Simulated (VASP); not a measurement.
# Pt in VASP: single point with PBE

Aim: the single point of Pt with PBE.

Everything below comes from runs of VASP 6.6.1. Logs are shortened: lines on timing, memory, paths and dates and some standing lists are left out, and cuts for length are marked.

### 1 The cell of the first run

The cell holds a slab with vacuum, 3 atoms: a = 2.808 Å, b = 2.808 Å, c = 19.971 Å, α = 90.00°, β = 90.00°, γ = 90.00°.

### 2 Single point, PBE

The input, INCAR:

```
SYSTEM = Pt
PREC     = Accurate       ! precision mode
ENCUT    = 400            ! plane-wave cutoff, eV
EDIFF    = 1E-6           ! SCF threshold, eV
ISMEAR   = -1             ! smearing method
SIGMA    = 0.08           ! smearing width, eV
LREAL    = .FALSE.        ! projectors in reciprocal space
LASPH    = .TRUE.         ! aspherical terms in the spheres
NELM     = 120            ! most SCF steps
ALGO     = Normal         ! electronic algorithm
ISIF     = 2              ! what is computed and relaxed
LWAVE    = .FALSE.        ! write WAVECAR
LCHARG   = .TRUE.         ! write CHGCAR
GGA      = PE             ! functional
LELF     = .TRUE.         ! ELF
LVHAR    = .TRUE.       
NBANDS   = 22             ! bands
GGA_COMPAT= .FALSE.      
NELMDL   = -8
```

The input, KPOINTS:

```
regular mesh
0
G
  12 12 1
  0 0 0
```

The input, POSCAR:

```
Pt
1.0
    2.8080030018      0.0000000000      0.0000000000
    0.0000000000      2.8080030018      0.0000000000
    0.0000000000      0.0000000000     19.9711000000
Pt
3
Direct
    0.0000000000      0.0000000000      0.4035726013
    0.5000000000      0.5000000000      0.4999999974
    0.0000000000      0.0000000000      0.5964274013
```

Potentials or basis: VASP PAW PBE potentials, release 64 (Pt).

Started as:

```sh
$ cat potpaw_PBE.64/Pt/POTCAR > POTCAR
$ mpirun -np 1 vasp_std > vasp.out
```

OUTCAR:

```text
SYSTEM = Pt
   PREC = Accurate
   ENCUT = 400
   EDIFF = 1E-6
   ISMEAR = -1
   LREAL = .FALSE.
   LASPH = .TRUE.
   NELM = 120
   ISIF = 2
   GGA = PE
   NELMDL = -8

 ion  position               nearest neighbor table
   1  0.000  0.000  0.404-   2 2.77   2 2.77   2 2.77   2 2.77
   2  0.500  0.500  0.500-   1 2.77   1 2.77   1 2.77   1 2.77   3 2.77   3 2.77   3 2.77   3 2.77

   3  0.000  0.000  0.596-   2 2.77   2 2.77   2 2.77   2 2.77

  LATTYP: Found a simple tetragonal cell.
 ALAT       =     2.8080030018
 C/A-ratio  =     7.1122074966

  Lattice vectors:

 A1 = (   2.8080030018,   0.0000000000,   0.0000000000)
 A2 = (   0.0000000000,   2.8080030018,   0.0000000000)
 A3 = (   0.0000000000,   0.0000000000,  19.9711000000)

Analysis of symmetry for initial positions (statically):
=====================================================================
 Subroutine PRICEL returns:
 Original cell was already a primitive cell.

 Routine SETGRP: Setting up the symmetry group for a
 simple tetragonal supercell.

 Subroutine GETGRP returns: Found 16 space group operations
 (whereof 16 operations were pure point group operations)
 out of a pool of 16 trial point group operations.

The static configuration has the point symmetry D_4h.

Analysis of symmetry for dynamics (positions and initial velocities):
=====================================================================
 Subroutine PRICEL returns:
 Original cell was already a primitive cell.

 Routine SETGRP: Setting up the symmetry group for a
 simple tetragonal supercell.

 Subroutine GETGRP returns: Found 16 space group operations
 (whereof 16 operations were pure point group operations)
 out of a pool of 16 trial point group operations.

The dynamic configuration has the point symmetry D_4h.

 Subroutine INISYM returns: Found 16 space group operations
 (whereof 16 operations are pure point group operations),
 and found     1 'primitive' translations

----------------------------------------------------------------------------------------

                                     Primitive cell

  volume of cell :     157.4697

  direct lattice vectors                    reciprocal lattice vectors
     2.808003002  0.000000000  0.000000000     0.356124975  0.000000000  0.000000000
     0.000000000  2.808003002  0.000000000     0.000000000  0.356124975  0.000000000
     0.000000000  0.000000000 19.971100000     0.000000000  0.000000000  0.050072355

  length of vectors
     2.808003002  2.808003002 19.971100000     0.356124975  0.356124975  0.050072355

  position of ions in fractional coordinates (direct lattice)
     0.000000000  0.000000000  0.403572601
     0.500000000  0.500000000  0.499999997
     0.000000000  0.000000000  0.596427401

  ion indices of the primitive-cell ions
   primitive index   ion index
                 1           1
                 2           2
                 3           3

----------------------------------------------------------------------------------------

 KPOINTS: regular mesh

Automatic generation of k-mesh.
 Grid dimensions read from file:
 generate k-points for:   12   12    1

 Generating k-lattice:

  Cartesian coordinates                     Fractional coordinates (reciprocal lattice)
     0.029677081  0.000000000  0.000000000     0.083333333  0.000000000  0.000000000
     0.000000000  0.029677081  0.000000000     0.000000000  0.083333333  0.000000000
     0.000000000  0.000000000  0.050072355     0.000000000  0.000000000  1.000000000

  Length of vectors
     0.029677081  0.029677081  0.050072355

  Shift w.r.t. Gamma in fractional coordinates (k-lattice)
     0.000000000  0.000000000  0.000000000

 Subroutine IBZKPT returns following result:
 ===========================================

 Found     28 irreducible k-points:

 Following reciprocal coordinates:
            Coordinates               Weight
  0.000000  0.000000  0.000000      1.000000
  0.083333  0.000000  0.000000      4.000000
  0.166667  0.000000  0.000000      4.000000
  0.250000  0.000000  0.000000      4.000000
  0.333333  0.000000  0.000000      4.000000
  0.416667  0.000000  0.000000      4.000000
[... 16 lines left out ...]
  0.333333  0.333333  0.000000      4.000000
  0.416667  0.333333  0.000000      8.000000
 [... further k-points ...]
   k-points           NKPTS =     28   k-points in BZ     NKDIM =     28   number of bands    NBANDS=     22
   number of dos      NEDOS =    301   number of ions     NIONS =      3
   total plane-waves  NPLWV =  45360
   dimension x,y,z NGX =    18 NGY =   18 NGZ =  140
   dimension x,y,z NGXF=    36 NGYF=   36 NGZF=  280
   ions per type =               3
   NGX,Y,Z   is equivalent  to a cutoff of  10.66, 10.66, 11.65 a.u.
   NGXF,Y,Z  is equivalent  to a cutoff of  21.31, 21.31, 23.31 a.u.
 SYSTEM =  Pt
   PREC   = accura    normal or accurate (medium, high low for compatibility)
   ISTART =      0    job   : 0-new  1-cont  2-samecut
   ICHARG =      2    charge: 1-file 2-atom 10-const
   ISPIN  =      1    spin polarized calculation?
   LNONCOLLINEAR =      F non collinear calculations
   LSORBIT =      F    spin-orbit coupling
   LASPH  =      T    aspherical Exc in radial PAW
   ENCUT  =  400.0 eV  29.40 Ry    5.42 a.u.   4.58  4.58 32.57*2*pi/ulx,y,z
   NELM   =    120;   NELMIN=  2; NELMDL= -8     # of ELM steps
   EDIFF  = 0.1E-05   stopping-criterion for ELM
   LREAL  =      F    real-space projection
   EDIFFG = 0.1E-04   stopping-criterion for IOM
   NSW    =      0    number of steps for IOM
   IBRION =     -1    ionic relax: 0-MD 1-quasi-New 2-CG
   NFREE  =      0    steps in history (QN), initial steepest desc. (CG)
   ISIF   =      2    stress and relaxation
   ISYM   =      2    0-nonsym 1-usesym 2-fastsym
   POTIM  = 0.5000    time-step for ionic-motion
   TEBEG  =    0.0;   TEEND  =   0.0 temperature during run
   PSTRESS=    0.0 pullay stress
   NELECT =      30.0000    total number of electrons
   NUPDOWN=      -1.0000    fix difference up-down
   EMIN   =  10.00;   EMAX   =-10.00  energy-range for DOS
   EFERMI =   0.00;   METHOD = LEGACY
   ISMEAR =    -1;   SIGMA  =   0.08  broadening in eV -4-tet -1-fermi 0-gaus
   EFERMI_NEDOS =   21; number of points for ismear=-14 and -15
   IALGO  =     38    algorithm
   IMIX   =      4    mixing-type and parameters
     AMIX     =   0.40;   BMIX     =  1.00
     AMIX_MAG =   1.60;   BMIX_MAG =  1.00
  volume/ion in A,a.u.               =      52.49       354.22
  Fermi-wavevector in a.u.,A,eV,Ry     =   0.941997  1.780116 12.073245  0.887358
  Thomas-Fermi vector in A             =   2.069563
   LORBIT       =      0    0 simple, 1 ext, 2 COOP (PROOUT), +10 PAW based schemes
   GGA     = PE    functional components
   LHFCALC =     F    Hartree Fock is set to
   AEXX    =    0.0000 exact exchange contribution
   IVDW    =     0    specifies the selected vdW correction
   LEPSILON=     F    determine dielectric tensor
   LRPA    =     F    only Hartree local field effects (RPA)
 non-spin polarized calculation
  energy-cutoff  :      400.00
  volume of cell :      157.47
 maximum number of plane-waves:      2917
   NGX =  9   NGY =  9   NGZ = 65

 number of electron      29.9999995 magnetization

 Free energy of the ion-electron system (eV)
  ---------------------------------------------------
  ext. energy  EPLUGINS =         0.00000000
  ---------------------------------------------------
  free energy    TOTEN  =       -16.55253509 eV

  energy without entropy =      -16.43820733  energy(sigma->0) =      -16.49537121

 E-fermi :  -0.8577     XC(G=0):  -4.8967

 val. band max:       -0.8854787018   @ k =   0.3333   0.1667   0.0000
 cond. band min:      -0.8514694667   @ k =   0.4167   0.1667   0.0000
 fundamental gap:      0.0340092350
 Fermi energy:        -0.8577344114

 k-point     1 :       0.0000    0.0000    0.0000
  band No.  band energies     occupation
      1      -9.6691      2.00000
      2      -7.1639      2.00000
      3      -7.0254      2.00000
      4      -6.7372      2.00000
      5      -5.4298      2.00000
      6      -4.4995      2.00000
[... 14 lines left out ...]
     21       4.9396      0.00000
     22       5.7199      0.00000

 k-point     2 :       0.0833    0.0000    0.0000
  band No.  band energies     occupation
      1      -9.5017      2.00000
      2      -7.0325      2.00000
      3      -6.9014      2.00000
      4      -6.6243      2.00000
      5      -5.3637      2.00000
      6      -4.4177      2.00000
[... 14 lines left out ...]
     21       5.0977      0.00000
     22       5.8424      0.00000

 k-point     3 :       0.1667    0.0000    0.0000
  band No.  band energies     occupation
      1      -9.0345      2.00000
      2      -6.7865      2.00000
      3      -6.6744      2.00000
      4      -6.1954      2.00000
      5      -5.0585      2.00000
      6      -4.1957      2.00000
[... 14 lines left out ...]
     21       5.5698      0.00000
     22       6.1972      0.00000

 k-point     4 :       0.2500    0.0000    0.0000
  band No.  band energies     occupation
      1      -8.3829      2.00000
      2      -6.7275      2.00000
      3      -6.4229      2.00000
      4      -5.5549      2.00000
      5      -4.4596      2.00000
      6      -4.0736      2.00000
[... 14 lines left out ...]
     21       6.3149      0.00000
     22       6.3963      0.00000

 k-point     5 :       0.3333    0.0000    0.0000
  band No.  band energies     occupation
      1      -7.7585      2.00000
      2      -6.8506      2.00000
      3      -6.1221      2.00000
      4      -5.0126      2.00000
      5      -4.3407      2.00000
      6      -3.8686      2.00000
[... 417 lines left out ...]
 k-point    22 :       0.5000    0.2500    0.0000
  band No.  band energies     occupation
      1      -6.4749      2.00000
      2      -6.2876      2.00000
      3      -6.1108      2.00000
      4      -5.7155      2.00000
      5      -5.0423      2.00000
      6      -4.5430      2.00000
[... 14 lines left out ...]
     21       7.0143      0.00000
     22       8.8391      0.00000

 k-point    23 :       0.3333    0.3333    0.0000
  band No.  band energies     occupation
      1      -6.5193      2.00000
      2      -6.0562      2.00000
      3      -6.0429      2.00000
      4      -6.0190      2.00000
      5      -4.7109      2.00000
      6      -4.5352      2.00000
[... 14 lines left out ...]
     21       7.9931      0.00000
     22       9.0172      0.00000

 k-point    24 :       0.4167    0.3333    0.0000
  band No.  band energies     occupation
      1      -6.5536      2.00000
      2      -6.3162      2.00000
      3      -6.2654      2.00000
      4      -6.0807      2.00000
      5      -4.9624      2.00000
      6      -4.6890      2.00000
[... 14 lines left out ...]
     21       8.3814      0.00000
     22       8.5104      0.00000

 [... further k-points ...]
[... 5 lines left out ...]
  --------------------------------------------------------------------------------------
  -------------------------------------------------------------------------------------
  Total       -3.2454619     -3.2454619     -0.0928378      0.0000000      0.0000000      0.0000000
  in kB      -33.0209815    -33.0209815     -0.9445793      0.0000000      0.0000000      0.0000000
  external PRESSURE =     -22.3288474 kB  Pullay stress =       0.0000000 kB

 VOLUME and BASIS-vectors are now :
 -----------------------------------------------------------------------------
  energy-cutoff  :      400.00
  volume of cell :      157.47
      direct lattice vectors                 reciprocal lattice vectors
     2.808003002  0.000000000  0.000000000     0.356124975  0.000000000  0.000000000
     0.000000000  2.808003002  0.000000000     0.000000000  0.356124975  0.000000000
     0.000000000  0.000000000 19.971100000     0.000000000  0.000000000  0.050072355

 POSITION                                       TOTAL-FORCE (eV/Angst)
 -----------------------------------------------------------------------------------
      0.00000      0.00000      8.05979         0.000000     -0.000000      0.016219
      1.40400      1.40400      9.98555         0.000000      0.000000      0.000000
      0.00000      0.00000     11.91131         0.000000      0.000000     -0.016219
 -----------------------------------------------------------------------------------
    total drift:                               -0.000000      0.000000      0.000002

  FREE ENERGIE OF THE ION-ELECTRON SYSTEM (eV)
  ---------------------------------------------------
  free  energy   TOTEN  =       -16.5525350890 eV

  energy  without entropy=      -16.4382073259  energy(sigma->0) =      -16.49537121
```

Run time: 81 s. Hardware: 1 thread of Intel Xeon (Emerald Rapids), shared host; peak memory 0.22 GiB.

What came out:

```
Free energy            : -16.5525 eV
Largest force          : 0.016 eV/Å
Band gap on the k mesh : zero (bands 15 and 16 overlap by 1.25 eV)
```

Forces in eV/Å, atoms in the order of the input:
```
Pt   0.000  0.000  0.016
Pt   0.000  0.000  0.000
Pt   0.000  0.000 -0.016
```

Levels at points of the mesh, in eV from the Fermi level:
```
           k point  band 13  band 14  band 15  band 16  band 17  band 18
(0.00, 0.00, 0.00)    -1.26    -0.35    -0.16     0.11     0.16     0.16
(0.50, 0.00, 0.00)    -0.39    -0.26     0.06     0.82     1.76     1.78
(0.50, 0.50, 0.00)     0.38     0.87     0.87     3.65     3.65     7.40
```

Caveat: there is no dipole correction, which matters where the two faces differ; spin-orbit coupling is left out, which moves the levels of the heavy elements.

The gap in the log of VASP goes by the Fermi energy; the results here count the filled bands.